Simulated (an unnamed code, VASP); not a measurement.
Two plane-wave programs on MgSe

INCAR

```
PREC     = Accurate       # precision mode
ENCUT    = 600            # plane-wave cutoff, eV
EDIFF    = 1E-6           # SCF threshold, eV
ISMEAR   = 0              # smearing method
SIGMA    = 0.01           # smearing width, eV
LREAL    = False          # projectors in reciprocal space
LASPH    = True           # aspherical terms in the spheres
NELM     = 120            # most SCF steps
ALGO     = Normal         # electronic algorithm
ISIF     = 2              # what is computed and relaxed
LWAVE    = False          # write WAVECAR
LCHARG   = True           # write CHGCAR
GGA      = PE             # functional
LELF     = True           # ELF
LVHAR    = True         
NBANDS   = 11             # bands
GGA_COMPAT= False
```

KPOINTS

```
Automatic mesh
0
Gamma
  6 6 6
```

File POSCAR:

```
MgSe
1.0
    0.0000000000      2.7255000000      2.7255000000
    2.7255000000      0.0000000000      2.7255000000
    2.7255000000      2.7255000000      0.0000000000
Mg Se
1 1
Direct
    0.0000000000      0.0000000000      0.0000000000
    0.4816547422      0.5183452578      0.5183452578
```

Input for the unnamed code:

```yaml
crystal:
  lattice:
    - [0.0, 2.7255, 2.7255]
    - [2.7255, 0.0, 2.7255]
    - [2.7255, 2.7255, 0.0]
  atoms:
    - { symbol: Mg, position: [0.0, 0.0, 0.0] }
    - { symbol: Se, position: [0.4816547422491286, 0.5183452577508714, 0.5183452577508714] }
kpoints:
  mp_grid:
    grid: [6, 6, 6]
hamiltonian:
  xc: pbe
scf:
  occupations:
    method: fixed
output:
  forces: true
```

Alike in both runs: task single point; functional PBE; k mesh 6 × 6 × 6; no spin polarisation.

|  | VASP | unnamed code |
| --- | --- | --- |
| version | VASP 6.6.1 | unnamed code |
| potentials or method | VASP PAW PBE potentials, release 64 (Mg, Se) | plane waves, PAW |
| plane-wave cutoff (eV) | 600 | 420 |
| occupations | gaussian, width 0.01 eV | fixed |
| valence electrons in the cell | 8 | 26 |

The unnamed code gave:

```
rms of the force components (eV/Å) : 0.151
```

Q: Estimate VASP's values.

A: rms of the force components (eV/Å): 0.152.

Atom by atom the forces differ by 0.001 eV/Å (rms over components). VASP's potentials hold 8 valence electrons a cell and the unnamed code's 26, so a difference there can come from the potentials and not from the codes.
